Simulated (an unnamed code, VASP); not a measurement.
## I: VASP beside the unnamed code

```
CELL_PARAMETERS angstrom
3.58591 -2.36265 0.00000
3.58591 2.36265 0.00000
0.00000 0.00000 9.66108
ATOMIC_POSITIONS crystal
I 0.64930 0.35070 0.38440
I 0.14930 0.85070 0.11560
I 0.35070 0.64930 0.61560
I 0.85070 0.14930 0.88440
```

Alike in both runs: task single point; functional BLYP; k mesh 7 × 7 × 3; occupations fermi-dirac, width 0.05 eV; no spin polarisation.

```csv
,VASP,unnamed code
version,VASP 6.6.1,unnamed code
potentials or method,"VASP PAW PBE potentials, release 64 (I)",unnamed-code PAW
plane-wave cutoff (eV),520,420
valence electrons in the cell,28,68
```

```csv
,VASP,unnamed code,unnamed code less VASP
gap on the k mesh at the Fermi level (eV),1.42,1.42,-0.003
least direct gap on the mesh (eV),1.52,1.52,-0.003
pressure (GPa),5.4,5.4,-0.08
"traceless stress, the component that is largest in VASP (GPa)",2.79,2.72,-0.071
rms of the force components (eV/Å),0.872,0.858,-0.0141
```

VASP's potentials were made for PBE, not for BLYP. Atom by atom the forces differ by 0.014 eV/Å (rms over components). VASP's potentials hold 28 valence electrons a cell and the unnamed code's 68, so a difference there can come from the potentials and not from the codes.

Neither program's run includes spin-orbit coupling. Noted on the unnamed code's run: odd divisions of the mesh miss points on the zone boundary, where band edges often lie, so the gap on the mesh can be too wide.

Cost of the runs:

|  | VASP | unnamed code |
| --- | --- | --- |
| wall time | not given | 6.2 s |
| run on | 1 core | 2 threads |
| processor | Intel Xeon 6975P-C (Granite Rapids) | Arm Neoverse V1 |
| launch command | `mpirun -np 1 vasp_std > vasp.out` | `dft run input.yaml --threads 2 --pin off --max-ram 5120MiB --backend cpu --events-out ev --progress --plain --runs-dir out` |

Each run was timed once on a shared host, so it is rough. A run may also have computed things that aren't shown. The unnamed code was a development build. These times show the scale of the cost.
